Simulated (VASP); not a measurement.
# SnS2 (P-3m1) in VASP: settings compared, part 2 of 2

VASP 6.6.1. Earlier steps stand in the parts before.

### 3 Single point, r2SCAN, non-collinear spin, zero start, spin-orbit coupling

Input file POSCAR:

```
SnS2
1.0
    3.6607548065      0.0000000000      0.0000000000
   -1.8303774033      3.1703066595      0.0000000000
    0.0000000000      0.0000000000      5.9617808569
Sn S
1 2
Direct
    0.0000000000      0.0000000000      0.0000000000
    0.3333333333      0.6666666667      0.2455905360
    0.6666666667      0.3333333333      0.7544094640
```

Input file INCAR.step1:

```
SYSTEM = SnS2
  PREC = Accurate
  ENCUT = 550
  ISMEAR = 0
  SIGMA = 0.01
  LREAL = .FALSE.
  LASPH = .TRUE.
  NELM = 200
  MAGMOM = 0 0 0 0 0 0 0 0 0
  LSORBIT = .TRUE.
  GGA_COMPAT = .FALSE.
  NBANDS = 39
  GGA = PE
  ALGO = Normal
  EDIFF = 1E-5
  LWAVE = .TRUE.
  LCHARG = .FALSE.
```

Input file INCAR.step2:

```
SYSTEM = SnS2
  PREC = Accurate
  ENCUT = 550
  EDIFF = 1E-6
  ISMEAR = 0
  SIGMA = 0.01
  LREAL = .FALSE.
  LASPH = .TRUE.
  NELM = 200
  ALGO = Normal
  ISIF = 2
  LWAVE = .FALSE.
  LCHARG = .FALSE.
  MAGMOM = 0 0 0 0 0 0 0 0 0
  LORBIT = 11
  LSORBIT = .TRUE.
  GGA_COMPAT = .FALSE.
  LORBMOM = .TRUE.
  METAGGA = R2SCAN
  LMIXTAU = .TRUE.
  NBANDS = 39
  ISTART = 1
```

Input file KPOINTS:

```
regular mesh
0
G
  12 12 4
  0 0 0
```

Potentials or basis: VASP PAW PBE potentials, release 64 (Sn_d, S).

Started as:

```
$ cat potpaw_PBE.64/Sn_d/POTCAR potpaw_PBE.64/S/POTCAR > POTCAR
$ cp INCAR.step1 INCAR
$ mpirun -np 1 vasp_ncl > vasp.out
$ cp INCAR.step2 INCAR
$ mpirun -np 1 vasp_ncl > vasp.out
```

OUTCAR:

```text
SYSTEM = SnS2
   PREC = Accurate
   ENCUT = 550
   EDIFF = 1E-6
   ISMEAR = 0
   LREAL = .FALSE.
   LASPH = .TRUE.
   NELM = 200
   ISIF = 2
   LORBIT = 11
   LSORBIT = .TRUE.
   METAGGA = R2SCAN
   ISTART = 1

 ion  position               nearest neighbor table
   1  0.000  0.000  0.000-   2 2.57   3 2.57   3 2.57   2 2.57   3 2.57   2 2.57
   2  0.333  0.667  0.246-   1 2.57   1 2.57   1 2.57
   3  0.667  0.333  0.754-   1 2.57   1 2.57   1 2.57

  LATTYP: Found a hexagonal cell.
 ALAT       =     3.6607548065
 C/A-ratio  =     1.6285660122

  Lattice vectors:

 A1 = (   3.6607548065,   0.0000000000,   0.0000000000)
 A2 = (  -1.8303774033,   3.1703066595,   0.0000000000)
 A3 = (   0.0000000000,   0.0000000000,   5.9617808569)

Analysis of symmetry for initial positions (statically):
=====================================================================
 Subroutine PRICEL returns:
 Original cell was already a primitive cell.

 Routine SETGRP: Setting up the symmetry group for a
 hexagonal supercell.

 Subroutine GETGRP returns: Found 12 space group operations
 (whereof 12 operations were pure point group operations)
 out of a pool of 24 trial point group operations.

The static configuration has the point symmetry D_3d.

Analysis of symmetry for dynamics (positions and initial velocities):
=====================================================================
 Subroutine PRICEL returns:
 Original cell was already a primitive cell.

 Routine SETGRP: Setting up the symmetry group for a
 hexagonal supercell.

 Subroutine GETGRP returns: Found 12 space group operations
 (whereof 12 operations were pure point group operations)
 out of a pool of 24 trial point group operations.

The dynamic configuration has the point symmetry D_3d.

Analysis of structural, dynamic, and magnetic symmetry:
=====================================================================
 Subroutine PRICEL returns:
 Original cell was already a primitive cell.

 Routine SETGRP: Setting up the symmetry group for a
 hexagonal supercell.

[... 1192 lines left out ...]
 ----------------------------------------
            0.000   0.000   0.000

 orbital moment (y)

 # of ion     p       d       tot
 ----------------------------------------
  1        -0.000  -0.000  -0.000
  2        -0.000   0.000  -0.000
  3         0.000   0.000   0.000
 ----------------------------------------
            0.000  -0.000   0.000

 orbital moment (z)

 # of ion     p       d       tot
 ----------------------------------------
  1         0.000   0.000   0.000
  2         0.000   0.000   0.000
  3         0.000   0.000   0.000
 ----------------------------------------
            0.000   0.000   0.000

 Spin-Orbit-Coupling matrix elements

 Ion:    1  E_soc:     -0.0807540
 l=   1
     0.0000000    -0.0076388    -0.0076949
    -0.0076388     0.0000000    -0.0076388
    -0.0076949    -0.0076388     0.0000000
 l=   2
     0.0000000    -0.0011553     0.0000000    -0.0011553    -0.0046660
    -0.0011553     0.0000000    -0.0034864    -0.0011445    -0.0011553
     0.0000000    -0.0034864     0.0000000    -0.0034864     0.0000000
    -0.0011553    -0.0011445    -0.0034864     0.0000000    -0.0011553
    -0.0046660    -0.0011553     0.0000000    -0.0011553     0.0000000
 l=   3
     0.0000000     0.0000000     0.0000000     0.0000000     0.0000000     0.0000000     0.0000000
     0.0000000     0.0000000     0.0000000     0.0000000     0.0000000     0.0000000     0.0000000
     0.0000000     0.0000000     0.0000000     0.0000000     0.0000000     0.0000000     0.0000000
     0.0000000     0.0000000     0.0000000     0.0000000     0.0000000     0.0000000     0.0000000
[... 29 lines left out ...]
 l=   2
     0.0000000     0.0000000     0.0000000     0.0000000     0.0000000
     0.0000000     0.0000000     0.0000000     0.0000000     0.0000000
     0.0000000     0.0000000     0.0000000     0.0000000     0.0000000
     0.0000000     0.0000000     0.0000000     0.0000000     0.0000000
     0.0000000     0.0000000     0.0000000     0.0000000     0.0000000
 l=   3
     0.0000000     0.0000000     0.0000000     0.0000000     0.0000000     0.0000000     0.0000000
     0.0000000     0.0000000     0.0000000     0.0000000     0.0000000     0.0000000     0.0000000
     0.0000000     0.0000000     0.0000000     0.0000000     0.0000000     0.0000000     0.0000000
     0.0000000     0.0000000     0.0000000     0.0000000     0.0000000     0.0000000     0.0000000
     0.0000000     0.0000000     0.0000000     0.0000000     0.0000000     0.0000000     0.0000000
     0.0000000     0.0000000     0.0000000     0.0000000     0.0000000     0.0000000     0.0000000
     0.0000000     0.0000000     0.0000000     0.0000000     0.0000000     0.0000000     0.0000000

 total charge

# of ion       s       p       d       tot
------------------------------------------
    1        0.978   1.074  10.155  12.207
    2        1.353   2.366   0.000   3.719
    3        1.353   2.366   0.000   3.719
--------------------------------------------------
tot          3.683   5.807  10.155  19.645

 magnetization (x)

# of ion       s       p       d       tot
------------------------------------------
    1       -0.000  -0.000  -0.000  -0.000
    2        0.000   0.000   0.000   0.000
    3        0.000   0.000   0.000   0.000
--------------------------------------------------
tot          0.000   0.000  -0.000   0.000

 magnetization (y)

# of ion       s       p       d       tot
------------------------------------------
    1        0.000   0.000  -0.000  -0.000
    2        0.000   0.000   0.000   0.000
    3        0.000   0.000   0.000   0.000
--------------------------------------------------
tot          0.000   0.000  -0.000   0.000

 magnetization (z)

# of ion       s       p       d       tot
------------------------------------------
    1       -0.000   0.000  -0.000  -0.000
    2        0.000   0.000   0.000   0.000
    3        0.000   0.000   0.000   0.000
--------------------------------------------------
tot         -0.000   0.000  -0.000  -0.000
```

OUTCAR.step1:

```text
SYSTEM = SnS2
   PREC = Accurate
   ENCUT = 550
   ISMEAR = 0
   LREAL = .FALSE.
[... 1297 lines left out ...]
     0.0000000     0.0000000     0.0000000     0.0000000     0.0000000     0.0000000     0.0000000
     0.0000000     0.0000000     0.0000000     0.0000000     0.0000000     0.0000000     0.0000000
     0.0000000     0.0000000     0.0000000     0.0000000     0.0000000     0.0000000     0.0000000
     0.0000000     0.0000000     0.0000000     0.0000000     0.0000000     0.0000000     0.0000000
     0.0000000     0.0000000     0.0000000     0.0000000     0.0000000     0.0000000     0.0000000
     0.0000000     0.0000000     0.0000000     0.0000000     0.0000000     0.0000000     0.0000000

=======================================================================

 ========================================================
```

OSZICAR.step1:

```text
N       E                     dE             d eps       ncg     rms          rms(c)
DAV:   1     0.270997802225E+03    0.27100E+03   -0.12055E+04  5895   0.167E+03
DAV:   2     0.307994849493E+02   -0.24020E+03   -0.22657E+03  5490   0.502E+02
DAV:   3    -0.112594208049E+02   -0.42059E+02   -0.40982E+02  6301   0.162E+02
DAV:   4    -0.136441812374E+02   -0.23848E+01   -0.23690E+01  6662   0.425E+01
DAV:   5    -0.137196238704E+02   -0.75443E-01   -0.75417E-01  7500   0.767E+00    0.872E+00
DAV:   6    -0.132381269981E+02    0.48150E+00   -0.64451E-01  7928   0.109E+01    0.615E+00
DAV:   7    -0.132150170968E+02    0.23110E-01   -0.30397E-01  6861   0.356E+00    0.220E+00
DAV:   8    -0.132141660371E+02    0.85106E-03   -0.25301E-02  7783   0.170E+00    0.992E-01
DAV:   9    -0.132145131688E+02   -0.34713E-03   -0.26005E-03  6950   0.367E-01    0.294E-01
DAV:  10    -0.132145639024E+02   -0.50734E-04   -0.50305E-04  7804   0.233E-01    0.114E-01
DAV:  11    -0.132145844554E+02   -0.20553E-04   -0.19542E-04  6353   0.880E-02    0.379E-02
DAV:  12    -0.132146074321E+02   -0.22977E-04   -0.26105E-05  5688   0.409E-02    0.258E-02
DAV:  13    -0.132146075395E+02   -0.10735E-06   -0.12829E-06  4043   0.151E-02
   1 F= -.13214608E+02 E0= -.13214608E+02  d E =-.474655E-27  mag=    -0.0000     0.0000    -0.0000
```

Wall time 19 min (1 thread of Intel Xeon 6975P-C (Granite Rapids), shared host); peak memory 0.57 GiB.

What came out:

| Quantity | Value |
| --- | --- |
| Free energy | -42.2637 eV |
| Pressure | 0.8 GPa |
| Largest force | 0.038 eV/Å |
| Net moment | 0.00 μB per cell |
| Valence electrons inside the program's atomic spheres | Sn 12.21; S 3.72 |

Forces on the atoms (eV/Å):
```
Sn   0.000  0.000  0.000
S    0.000  0.000 -0.038
S    0.000  0.000  0.038
```

Moments on the atoms (μB; x, y, z):
```
Sn  0.00 0.00 0.00
S   0.00 0.00 0.00
S   0.00 0.00 0.00
```

Caveat: the PAW data sets were made with another functional, which shifts forces and pressure a little.

### 4 Single point, r2SCAN, non-collinear spin, zero start, spin-orbit coupling (strain -4.0%)

Input file POSCAR:

```
SnS2
1.0
    3.5143246143      0.0000000000      0.0000000000
   -1.7571623071      3.0434943931      0.0000000000
    0.0000000000      0.0000000000      5.7233096226
Sn S
1 2
Direct
    0.0000000000      0.0000000000      0.0000000000
    0.3333333333      0.6666666667      0.2622597457
    0.6666666667      0.3333333333      0.7377402543
```

Input file INCAR.step1:

```
  PREC = Accurate
  ENCUT = 550
  ISMEAR = 0
  SIGMA = 0.01
  LREAL = False
  LASPH = True
  NELM = 200
  MAGMOM = 0 0 0 0 0 0 0 0 0
  LSORBIT = True
  GGA_COMPAT = False
  NBANDS = 39
  GGA = PE
  ALGO = Normal
  EDIFF = 1E-5
  LWAVE = True
  LCHARG = False
```

Input file INCAR.step2:

```
  PREC = Accurate
  ENCUT = 550
  EDIFF = 1E-6
  ISMEAR = 0
  SIGMA = 0.01
  LREAL = False
  LASPH = True
  NELM = 200
  ALGO = Normal
  ISIF = 2
  LWAVE = False
  LCHARG = False
  MAGMOM = 0 0 0 0 0 0 0 0 0
  LORBIT = 11
  LSORBIT = True
  GGA_COMPAT = False
  LORBMOM = True
  METAGGA = R2SCAN
  LMIXTAU = True
  NBANDS = 39
  ISTART = 1
```

Input file KPOINTS:

```
regular mesh
0
Gamma
  12 12 4
```

Started as:

```
$ cat potpaw_PBE.64/Sn_d/POTCAR potpaw_PBE.64/S/POTCAR > POTCAR
$ cp INCAR.step1 INCAR
$ mpirun -np 1 vasp_ncl > vasp.out
$ cp INCAR.step2 INCAR
$ mpirun -np 1 vasp_ncl > vasp.out
```

It took 45 min on 1 thread of Oxide Virtual Turin-like, shared host; peak memory 0.53 GiB.

It converged, with:

| Item | Value |
| --- | --- |
| Free energy | -42.0415 eV |
| Pressure | 8.5 GPa |
| Largest force | 0.048 eV/Å |
| Net moment | 0.00 μB per cell |
| Valence electrons inside the program's atomic spheres | Sn 12.32; S 3.75 |

Forces in eV/Å, atoms in the order of the input:
```
Sn   0.000  0.000  0.000
S    0.000  0.000 -0.048
S    0.000  0.000  0.048
```

Stress tensor (GPa, compression positive):
```
10.49  0.00  0.00
 0.00 10.49  0.00
 0.00  0.00  4.51
```

Moments on the atoms (μB; x, y, z):
```
Sn  0.00 0.00 0.00
S   0.00 0.00 0.00
S   0.00 0.00 0.00
```

Caveat: the cell differs from its parent crystal (strain -4.0%); the stress differs along the axes, from 5 to 10 GPa; the PAW data sets were made with another functional, which shifts forces and pressure a little.

### 5 Summary

| level | spin | cell | k mesh | cutoff (eV) | grid for exact exchange (PRECFOCK) | share of exact exchange | screening parameter | pressure (GPa) | moment (μB) | largest force (eV/Å) |
| --- | --- | --- | --- | --- | --- | --- | --- | --- | --- | --- |
| HSE06 | off | a = 3.661, b = 3.661, c = 5.962 Å, angles 90.0, 90.0, 120.0°, 3 atoms, atomic positions A | 6 × 6 × 4 | 400 | Normal | 0.25 | 0.2079 1/Å | -0.3 | - | 0.27 |
| r2SCAN | non-collinear, zero start, SOC | a = 3.661, b = 3.661, c = 5.962 Å, angles 90.0, 90.0, 120.0°, 3 atoms, atomic positions A | 12 × 12 × 4 | 550 | - | - | - | 0.8 | 0.00 | 0.04 |
| r2SCAN | non-collinear, zero start, SOC | a = 3.514, b = 3.514, c = 5.723 Å, angles 90.0, 90.0, 120.0°, 3 atoms, atomic positions B | 12 × 12 × 4 | 550 | - | - | - | 8.5 | 0.00 | 0.05 |

Alike in all rows: task single point; potentials or basis VASP PAW PBE potentials, release 64 (Sn_d, S); smearing gaussian 0.01 eV.

Caveats: the PAW data sets were made with another functional, which shifts forces and pressure a little; this functional lacks dispersion, which binds layers or chains, so the pressure and a relaxed spacing across them are unreliable (at least some runs); the stress differs along the axes, from 5 to 10 GPa (at least some runs).

Absolute energies hang on the potentials; compare differences alone.
